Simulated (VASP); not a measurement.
# PbO (P4/nmm) in VASP: single point with LDA

Aim: the single point of PbO with LDA.

Everything below comes from runs of VASP 6.6.1. Logs are shortened: lines on timing, memory, paths and dates and some standing lists are left out, and cuts for length are marked.

## 1. The cell of the first run

The structure is tetragonal, space group P4/nmm (No. 129). Conventional cell: a = 3.990 Å, b = 3.990 Å, c = 5.010 Å, α = 90.00°, β = 90.00°, γ = 90.00°. Pb (site symmetry 4mm) has 4 O at 2.33 Å within 3.1 Å. O (site symmetry -4m2) has 4 Pb at 2.33 Å and 4 O at 2.82 Å within 3.1 Å.

## 2. Single point, LDA

Contents of INCAR:

```
SYSTEM = PbO
PREC = Accurate
ENCUT = 600
EDIFF = 1E-6
ISMEAR = 0
SIGMA = 0.01
LREAL = .False.
LASPH = .True.
NELM = 120
ALGO = Normal
ISIF = 2
LWAVE = .False.
LCHARG = .False.
NBANDS = 28
GGA_COMPAT = .False.
```

Contents of KPOINTS:

```
Automatic mesh
0
Gamma
  4 4 3
  0 0 0
```

Contents of POSCAR:

```
PbO
1.0
    3.9900000000      0.0000000000      0.0000000000
    0.0000000000      3.9900000000      0.0000000000
    0.0000000000      0.0000000000      5.0100000000
Pb O
2 2
Direct
    0.0000000000      0.5000000000      0.2400000000
    0.5000000000      0.0000000000      0.7600000000
    0.0000000000      0.0000000000      0.0000000000
    0.5000000000      0.5000000000      0.0000000000
```

Potentials or basis: VASP PAW LDA potentials, release 64 (Pb_d, O).

Launch:

```
$ cat potpaw_LDA.64/Pb_d/POTCAR potpaw_LDA.64/O/POTCAR > POTCAR
$ mpirun -np 1 vasp_std > vasp.out
```

OUTCAR:

```text
SYSTEM = PbO
   PREC = Accurate
   ENCUT = 600
   EDIFF = 1E-6
   ISMEAR = 0
   LREAL = .False.
   LASPH = .True.
   NELM = 120
   ISIF = 2

 ion  position               nearest neighbor table
   1  0.000  0.500  0.240-   3 2.33   4 2.33   3 2.33   4 2.33   2 3.71   2 3.71   2 3.71   2 3.71
                             2 3.84   2 3.84   2 3.84   2 3.84
   2  0.500  0.000  0.760-   3 2.33   4 2.33   4 2.33   3 2.33   1 3.71   1 3.71   1 3.71   1 3.71
                             1 3.84   1 3.84   1 3.84   1 3.84
   3  0.000  0.000  0.000-   1 2.33   2 2.33   1 2.33   2 2.33
   4  0.500  0.500  0.000-   1 2.33   2 2.33   2 2.33   1 2.33

  LATTYP: Found a simple tetragonal cell.
 ALAT       =     3.9900000000
 C/A-ratio  =     1.2556390977

  Lattice vectors:

 A1 = (   3.9900000000,   0.0000000000,   0.0000000000)
 A2 = (   0.0000000000,   3.9900000000,   0.0000000000)
 A3 = (   0.0000000000,   0.0000000000,   5.0100000000)

Analysis of symmetry for initial positions (statically):
=====================================================================
 Subroutine PRICEL returns:
 Original cell was already a primitive cell.

 Routine SETGRP: Setting up the symmetry group for a
 simple tetragonal supercell.

 Subroutine GETGRP returns: Found 16 space group operations
 (whereof  8 operations were pure point group operations)
 out of a pool of 16 trial point group operations.

The static configuration has the point symmetry D_2d.
 The point group associated with its full space group is D_4h.

Analysis of symmetry for dynamics (positions and initial velocities):
=====================================================================
 Subroutine PRICEL returns:
 Original cell was already a primitive cell.

 Routine SETGRP: Setting up the symmetry group for a
 simple tetragonal supercell.

 Subroutine GETGRP returns: Found 16 space group operations
 (whereof  8 operations were pure point group operations)
 out of a pool of 16 trial point group operations.

The dynamic configuration has the point symmetry D_2d.
 The point group associated with its full space group is D_4h.

 Subroutine INISYM returns: Found 16 space group operations
 (whereof  8 operations are pure point group operations),
 and found     1 'primitive' translations

----------------------------------------------------------------------------------------

                                     Primitive cell

  volume of cell :      79.7597

  direct lattice vectors                    reciprocal lattice vectors
     3.990000000  0.000000000  0.000000000     0.250626566  0.000000000  0.000000000
     0.000000000  3.990000000  0.000000000     0.000000000  0.250626566  0.000000000
     0.000000000  0.000000000  5.010000000     0.000000000  0.000000000  0.199600798

  length of vectors
     3.990000000  3.990000000  5.010000000     0.250626566  0.250626566  0.199600798

  position of ions in fractional coordinates (direct lattice)
     0.000000000  0.500000000  0.240000000
     0.500000000  0.000000000  0.760000000
     0.000000000  0.000000000  0.000000000
     0.500000000  0.500000000  0.000000000

  ion indices of the primitive-cell ions
   primitive index   ion index
                 1           1
                 2           2
                 3           3
                 4           4

----------------------------------------------------------------------------------------

 KPOINTS: Automatic mesh

Automatic generation of k-mesh.
 Grid dimensions read from file:
 generate k-points for:    4    4    3

 Generating k-lattice:

  Cartesian coordinates                     Fractional coordinates (reciprocal lattice)
     0.062656642  0.000000000  0.000000000     0.250000000  0.000000000  0.000000000
     0.000000000  0.062656642  0.000000000     0.000000000  0.250000000  0.000000000
     0.000000000  0.000000000  0.066533599     0.000000000  0.000000000  0.333333333

  Length of vectors
     0.062656642  0.062656642  0.066533599

  Shift w.r.t. Gamma in fractional coordinates (k-lattice)
     0.000000000  0.000000000  0.000000000

 Subroutine IBZKPT returns following result:
 ===========================================

 Found     12 irreducible k-points:

 Following reciprocal coordinates:
            Coordinates               Weight
  0.000000  0.000000  0.000000      1.000000
  0.250000  0.000000  0.000000      4.000000
  0.500000  0.000000  0.000000      2.000000
  0.250000  0.250000  0.000000      4.000000
  0.500000  0.250000  0.000000      4.000000
  0.500000  0.500000  0.000000      1.000000
  0.000000  0.000000  0.333333      2.000000
  0.250000  0.000000  0.333333      8.000000
  0.500000  0.000000  0.333333      4.000000
  0.250000  0.250000  0.333333      8.000000
  0.500000  0.250000  0.333333      8.000000
  0.500000  0.500000  0.333333      2.000000
   k-points           NKPTS =     12   k-points in BZ     NKDIM =     12   number of bands    NBANDS=     28
   number of dos      NEDOS =    301   number of ions     NIONS =      4
   total plane-waves  NPLWV =  40960
   dimension x,y,z NGX =    32 NGY =   32 NGZ =   40
   dimension x,y,z NGXF=    64 NGYF=   64 NGZF=   80
   ions per type =               2   2
   NGX,Y,Z   is equivalent  to a cutoff of  13.33, 13.33, 13.27 a.u.
   NGXF,Y,Z  is equivalent  to a cutoff of  26.67, 26.67, 26.55 a.u.
 SYSTEM =  PbO
   PREC   = accura    normal or accurate (medium, high low for compatibility)
   ISTART =      0    job   : 0-new  1-cont  2-samecut
   ICHARG =      2    charge: 1-file 2-atom 10-const
   ISPIN  =      1    spin polarized calculation?
   LNONCOLLINEAR =      F non collinear calculations
   LSORBIT =      F    spin-orbit coupling
   LASPH  =      T    aspherical Exc in radial PAW
   ENCUT  =  600.0 eV  44.10 Ry    6.64 a.u.   7.97  7.97 10.01*2*pi/ulx,y,z
   NELM   =    120;   NELMIN=  2; NELMDL= -5     # of ELM steps
   EDIFF  = 0.1E-05   stopping-criterion for ELM
   LREAL  =      F    real-space projection
   EDIFFG = 0.1E-04   stopping-criterion for IOM
   NSW    =      0    number of steps for IOM
   IBRION =     -1    ionic relax: 0-MD 1-quasi-New 2-CG
   NFREE  =      0    steps in history (QN), initial steepest desc. (CG)
   ISIF   =      2    stress and relaxation
   ISYM   =      2    0-nonsym 1-usesym 2-fastsym
   POTIM  = 0.5000    time-step for ionic-motion
   TEBEG  =    0.0;   TEEND  =   0.0 temperature during run
   PSTRESS=    0.0 pullay stress
   NELECT =      40.0000    total number of electrons
   NUPDOWN=      -1.0000    fix difference up-down
   EMIN   =  10.00;   EMAX   =-10.00  energy-range for DOS
   EFERMI =   0.00;   METHOD = LEGACY
   ISMEAR =     0;   SIGMA  =   0.01  broadening in eV -4-tet -1-fermi 0-gaus
   EFERMI_NEDOS =   21; number of points for ismear=-14 and -15
   IALGO  =     38    algorithm
   IMIX   =      4    mixing-type and parameters
     AMIX     =   0.40;   BMIX     =  1.00
     AMIX_MAG =   1.60;   BMIX_MAG =  1.00
  volume/ion in A,a.u.               =      19.94       134.56
  Fermi-wavevector in a.u.,A,eV,Ry     =   1.300670  2.457909 23.017539  1.691741
  Thomas-Fermi vector in A             =   2.431853
   LORBIT       =      0    0 simple, 1 ext, 2 COOP (PROOUT), +10 PAW based schemes
   GGA     = CA    functional components
   LHFCALC =     F    Hartree Fock is set to
   AEXX    =    0.0000 exact exchange contribution
   IVDW    =     0    specifies the selected vdW correction
   LEPSILON=     F    determine dielectric tensor
   LRPA    =     F    only Hartree local field effects (RPA)
 non-spin polarized calculation
 Gauss-broadening in eV      SIGMA  =   0.01
  energy-cutoff  :      600.00
  volume of cell :       79.76
 maximum number of plane-waves:      2676
 NGX is ok and might be reduce to    32

 number of electron      40.0000002 magnetization

 Free energy of the ion-electron system (eV)
  ---------------------------------------------------
  ext. energy  EPLUGINS =         0.00000000
  ---------------------------------------------------
  free energy    TOTEN  =       -24.37072088 eV

  energy without entropy =      -24.37072088  energy(sigma->0) =      -24.37072088

 E-fermi :   4.8284     XC(G=0): -10.2901

 val. band max:        4.7392176391   @ k =   0.0000   0.0000   0.0000
 cond. band min:       5.8426383499   @ k =   0.5000   0.5000   0.0000
 fundamental gap:      1.1034207108
 Fermi energy:         4.8284462652

 k-point     1 :       0.0000    0.0000    0.0000
  band No.  band energies     occupation
      1     -13.2561      2.00000
      2     -12.7820      2.00000
      3     -11.1808      2.00000
      4     -11.1808      2.00000
      5     -11.1160      2.00000
      6     -11.1033      2.00000
[... 20 lines left out ...]
     27      12.1279      0.00000
     28      12.6950      0.00000

 k-point     2 :       0.2500    0.0000    0.0000
  band No.  band energies     occupation
      1     -13.1426      2.00000
      2     -12.8203      2.00000
      3     -11.1509      2.00000
      4     -11.1485      2.00000
      5     -11.0715      2.00000
      6     -11.0712      2.00000
[... 20 lines left out ...]
     27      12.6094      0.00000
     28      15.4838      0.00000

 k-point     3 :       0.5000    0.0000    0.0000
  band No.  band energies     occupation
      1     -12.9496      2.00000
      2     -12.9496      2.00000
      3     -11.0855      2.00000
      4     -11.0855      2.00000
      5     -11.0851      2.00000
      6     -11.0851      2.00000
[... 20 lines left out ...]
     27      13.7821      0.00000
     28      13.7821      0.00000

 k-point     4 :       0.2500    0.2500    0.0000
  band No.  band energies     occupation
      1     -13.0656      2.00000
      2     -12.8482      2.00000
      3     -11.1423      2.00000
      4     -11.0886      2.00000
      5     -11.0482      2.00000
      6     -11.0469      2.00000
[... 20 lines left out ...]
     27      13.4529      0.00000
     28      14.1752      0.00000

 k-point     5 :       0.5000    0.2500    0.0000
  band No.  band energies     occupation
      1     -12.9386      2.00000
      2     -12.9386      2.00000
      3     -11.0688      2.00000
      4     -11.0688      2.00000
      5     -11.0624      2.00000
      6     -11.0624      2.00000
[... 20 lines left out ...]
     27      13.3301      0.00000
     28      13.3301      0.00000

 k-point     6 :       0.5000    0.5000    0.0000
  band No.  band energies     occupation
      1     -12.9338      2.00000
      2     -12.9338      2.00000
      3     -11.0902      2.00000
      4     -11.0902      2.00000
      5     -10.9895      2.00000
      6     -10.9895      2.00000
[... 20 lines left out ...]
     27      13.3625      0.00000
     28      13.3625      0.00000

 k-point     7 :       0.0000    0.0000    0.3333
  band No.  band energies     occupation
      1     -13.2350      2.00000
      2     -12.7674      2.00000
      3     -11.1408      2.00000
      4     -11.1408      2.00000
      5     -11.1307      2.00000
      6     -11.0780      2.00000
[... 20 lines left out ...]
     27      12.9439      0.00000
     28      13.2191      0.00000

 k-point     8 :       0.2500    0.0000    0.3333
  band No.  band energies     occupation
      1     -13.1384      2.00000
      2     -12.8162      2.00000
      3     -11.1466      2.00000
      4     -11.1160      2.00000
      5     -11.0842      2.00000
      6     -11.0698      2.00000
[... 20 lines left out ...]
     27      13.4622      0.00000
     28      15.3588      0.00000

 k-point     9 :       0.5000    0.0000    0.3333
  band No.  band energies     occupation
      1     -12.9597      2.00000
      2     -12.9597      2.00000
      3     -11.1321      2.00000
      4     -11.1321      2.00000
      5     -11.0767      2.00000
      6     -11.0767      2.00000
[... 20 lines left out ...]
     27      14.2759      0.00000
     28      14.2759      0.00000

 k-point    10 :       0.2500    0.2500    0.3333
  band No.  band energies     occupation
      1     -13.0677      2.00000
      2     -12.8459      2.00000
      3     -11.1215      2.00000
      4     -11.1066      2.00000
      5     -11.0579      2.00000
      6     -11.0414      2.00000
[... 20 lines left out ...]
     27      14.2944      0.00000
     28      15.1933      0.00000

 k-point    11 :       0.5000    0.2500    0.3333
  band No.  band energies     occupation
      1     -12.9427      2.00000
      2     -12.9427      2.00000
      3     -11.0978      2.00000
      4     -11.0978      2.00000
      5     -11.0364      2.00000
      6     -11.0364      2.00000
[... 20 lines left out ...]
     27      14.5793      0.00000
     28      14.5793      0.00000

 k-point    12 :       0.5000    0.5000    0.3333
  band No.  band energies     occupation
      1     -12.9319      2.00000
      2     -12.9319      2.00000
      3     -11.0605      2.00000
      4     -11.0605      2.00000
      5     -10.9990      2.00000
      6     -10.9990      2.00000
[... 20 lines left out ...]
     27      14.7992      0.00000
     28      14.7992      0.00000

------------------------ aborting loop because EDIFF is reached ----------------------------------------

  FORCE on cell =-STRESS in cart. coord.  units (eV):
  Direction    XX          YY          ZZ          XY          YZ          ZX
  --------------------------------------------------------------------------------------
  -------------------------------------------------------------------------------------
  Total       -1.7430193     -1.7430193     -1.6564560      0.0000000     -0.0000000      0.0000000
  in kB      -35.0129940    -35.0129940    -33.2741493      0.0000000     -0.0000000      0.0000000
  external PRESSURE =     -34.4333791 kB  Pullay stress =       0.0000000 kB

 VOLUME and BASIS-vectors are now :
 -----------------------------------------------------------------------------
  energy-cutoff  :      600.00
  volume of cell :       79.76
      direct lattice vectors                 reciprocal lattice vectors
     3.990000000  0.000000000  0.000000000     0.250626566  0.000000000  0.000000000
     0.000000000  3.990000000  0.000000000     0.000000000  0.250626566  0.000000000
     0.000000000  0.000000000  5.010000000     0.000000000  0.000000000  0.199600798

 POSITION                                       TOTAL-FORCE (eV/Angst)
 -----------------------------------------------------------------------------------
      0.00000      1.99500      1.20240        -0.000000      0.000000     -0.541873
      1.99500      0.00000      3.80760        -0.000000      0.000000      0.541873
      0.00000      0.00000      0.00000        -0.000000      0.000000      0.000000
      1.99500      1.99500      0.00000         0.000000     -0.000000      0.000000
 -----------------------------------------------------------------------------------
    total drift:                                0.000000     -0.000000     -0.000000

  FREE ENERGIE OF THE ION-ELECTRON SYSTEM (eV)
  ---------------------------------------------------
  free  energy   TOTEN  =       -24.3707208800 eV

  energy  without entropy=      -24.3707208800  energy(sigma->0) =      -24.37072088
```

Run time: 45 s. Hardware: 1 thread of Intel Xeon 8259CL, shared host; peak memory 0.17 GiB.

Results:

- Free energy: -24.3707 eV
- Pressure: -3.4 GPa
- Largest force: 0.542 eV/Å
- Band gap on the k mesh: 1.10 eV (least direct gap 2.05 eV)

Forces in eV/Å, atoms in the order of the input:
```
Pb   0.000  0.000 -0.542
Pb   0.000  0.000  0.542
O    0.000  0.000  0.000
O    0.000  0.000  0.000
```

Stress tensor (GPa, compression positive):
```
-3.50  0.00  0.00
 0.00 -3.50  0.00
 0.00  0.00 -3.33
```

Levels at points of the mesh, in eV from the valence-band top:
| k point | band 18 | band 19 | band 20 | band 21 | band 22 | band 23 |
| --- | --- | --- | --- | --- | --- | --- |
| (0.00, 0.00, 0.00) | -1.57 | -1.57 | 0.00 | 2.36 | 5.45 | 5.50 |
| (0.50, 0.00, 0.00) | -2.93 | -1.64 | -1.64 | 3.33 | 3.33 | 6.53 |
| (0.50, 0.50, 0.00) | -1.64 | -0.95 | -0.95 | 1.10 | 1.10 | 5.16 |

Caveat: the cell stands under tension; spin-orbit coupling is left out, which moves the levels of the heavy elements. A k mesh can miss the band edges.
